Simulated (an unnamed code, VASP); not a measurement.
## Fe2O3: VASP beside the unnamed code

The input INCAR:

```
ALGO = Normal
EDIFF = 1E-7
EDIFFG = -0.01
ENCUT = 600
GGA = PE
GGA_COMPAT = False
IBRION = 2
ISIF = 3
ISMEAR = -1
ISPIN = 2
IVDW = 12
KPAR = 4
LASPH = True
LCHARG = False
LMAXMIX = 4
LORBIT = 11
LREAL = False
LWAVE = False
MAGMOM = 3 3 3 3 0 0 0 0 0 0
NELM = 200
NELMIN = 4
NSW = 60
PREC = Accurate
SIGMA = 0.05
```

KPOINTS

```
k-points
0
Gamma
  7 7 7
```

File POSCAR:

```
Fe2O3
1.0
    2.5190000000      1.4543453281      4.5906666667
   -2.5190000000      1.4543453281      4.5906666667
    0.0000000000     -2.9086906562      4.5906666667
Fe O
4 6
Direct
    0.3553000000      0.3553000000      0.3553000000
    0.1447000000      0.1447000000      0.1447000000
    0.6447000000      0.6447000000      0.6447000000
    0.8553000000      0.8553000000      0.8553000000
    0.5559000000      0.2500000000      0.9441000000
    0.2500000000      0.9441000000      0.5559000000
    0.9441000000      0.5559000000      0.2500000000
    0.4441000000      0.7500000000      0.0559000000
    0.7500000000      0.0559000000      0.4441000000
    0.0559000000      0.4441000000      0.7500000000
```

The input input.yaml:

```yaml
crystal:
  lattice:
    - [2.519, 1.4543453281, 4.5906666667]
    - [-2.519, 1.4543453281, 4.5906666667]
    - [0.0, -2.9086906562, 4.5906666667]
  atoms:
    - { symbol: Fe, position: [0.3553, 0.3553, 0.3553], spin: 3.0 }
    - { symbol: Fe, position: [0.1447, 0.1447, 0.1447], spin: 3.0 }
    - { symbol: Fe, position: [0.6447, 0.6447, 0.6447], spin: 3.0 }
    - { symbol: Fe, position: [0.8553, 0.8553, 0.8553], spin: 3.0 }
    - { symbol: O, position: [0.5559, 0.25, 0.9441] }
    - { symbol: O, position: [0.25, 0.9441, 0.5559] }
    - { symbol: O, position: [0.9441, 0.5559, 0.25] }
    - { symbol: O, position: [0.4441, 0.75, 0.0559] }
    - { symbol: O, position: [0.75, 0.0559, 0.4441] }
    - { symbol: O, position: [0.0559, 0.4441, 0.75] }
hamiltonian:
  xc: pbe
  pseudopotentials: { kind: paw }
  dispersion: d3bj
magnetization:
  spin_polarized: true
kpoints:
  mp_grid: { grid: [7, 7, 7] }
scf:
  occupations: { method: fermi_dirac, width: 0.05 }
output:
  forces: true
  stress: true
relax:
  f_tol: 0.01
  max_steps: 40
  cell: { stress_tol: 0.05 }
```

Alike in both runs: task relaxation of cell and atoms; functional PBE; dispersion D3(BJ); k mesh 7 × 7 × 7; occupations fermi-dirac, width 0.05 eV; collinear spin.

|  | VASP | unnamed code |
| --- | --- | --- |
| version | VASP 6.6.1 | unnamed code |
| potentials or method | VASP PAW PBE potentials, release 64 (Fe, O) | unnamed-code PAW |
| plane-wave cutoff (eV) | 600 | 420 |
| valence electrons in the cell | 68 | 100 |

```csv
,VASP,unnamed code,unnamed code less VASP
net moment per atom (μB),0.40,0.40,0.000
size of the moment on the site where the two differ most (μB),0.94,0.86,-0.082
relaxed volume (Å³/atom),8.67,8.63,-0.041
relaxed length of the cell vector where the two differ most in proportion (Å),5.206,5.199,-0.0064
```

Site moments also hang on the region over which each program counts them. VASP's potentials hold 68 valence electrons a cell and the unnamed code's 100, so a difference there can come from the potentials and not from the codes.

Noted on the unnamed code's run: the plane-wave basis is chosen anew once the cell has moved, so the energies of steps on either side of that aren't comparable.

Cost of the runs:

|  | VASP | unnamed code |
| --- | --- | --- |
| wall time | not given | 192 s |
| run on | 4 cores (one MPI rank each) | 4 threads |
| processor | Intel Xeon Platinum 8488C (Sapphire Rapids) | Intel Xeon at 2.7 GHz |
| launch command | `mpirun -np 4 vasp_std > vasp.out` | `dft run input.yaml --threads 4 --pin off --max-ram 11264MiB --backend cpu --events-out ev --progress --plain --runs-dir out` |

Each time is that of a single run on a shared host, so it is rough. The unnamed code's time covers its whole relaxation, of 12 steps. The unnamed code was a development build.
